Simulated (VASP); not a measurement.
## Re: single point with PBE

The system is Re.

```
CELL_PARAMETERS angstrom
2.63610 0.00000 0.00000
-1.31805 2.28293 0.00000
0.00000 0.00000 4.66360
ATOMIC_POSITIONS crystal
Re 0.33333 0.66667 0.25000
Re 0.66667 0.33333 0.75000
```

- Program: VASP 6.6.1
- Task: single point
- Functional: PBE
- Potentials or basis: VASP PAW PBE potentials, release 64 (Re)
- Cutoff: 520 eV
- k mesh: 18 × 18 × 10
- Occupations: gaussian, width 0.15 eV
- Spin: no spin polarisation

```yaml
Pressure: 30.3 GPa
Band_gap_on_the_k_mesh: zero (bands 7 and 8 overlap by 3.21 eV)
```

Stress tensor (GPa, compression positive):
```
47.84  0.00  0.00
 0.00 47.84  0.00
 0.00  0.00 -4.92
```

Levels at points of the mesh, in eV from the Fermi level:
```csv
k point,band 5,band 6,band 7,band 8,band 9,band 10
"(0.00, 0.00, 0.00)",-1.72,-1.08,-1.08,-0.45,0.93,0.93
"(0.50, 0.00, 0.00)",-1.52,-1.45,-1.40,3.96,4.97,5.32
"(0.00, 0.00, 0.50)",-1.69,-1.69,-1.69,-1.69,2.64,2.64
"(0.50, 0.00, 0.50)",0.65,0.65,0.94,0.94,4.71,4.71
```

Run time: 34 s on 1 thread of Intel(R) Xeon(R) 6975P-C (Granite Rapids), on a shared host, peak memory 0.2 GiB.

Caveat: the stress differs along the axes, from -5 to 48 GPa; spin-orbit coupling is left out, which moves the levels of the heavy elements.
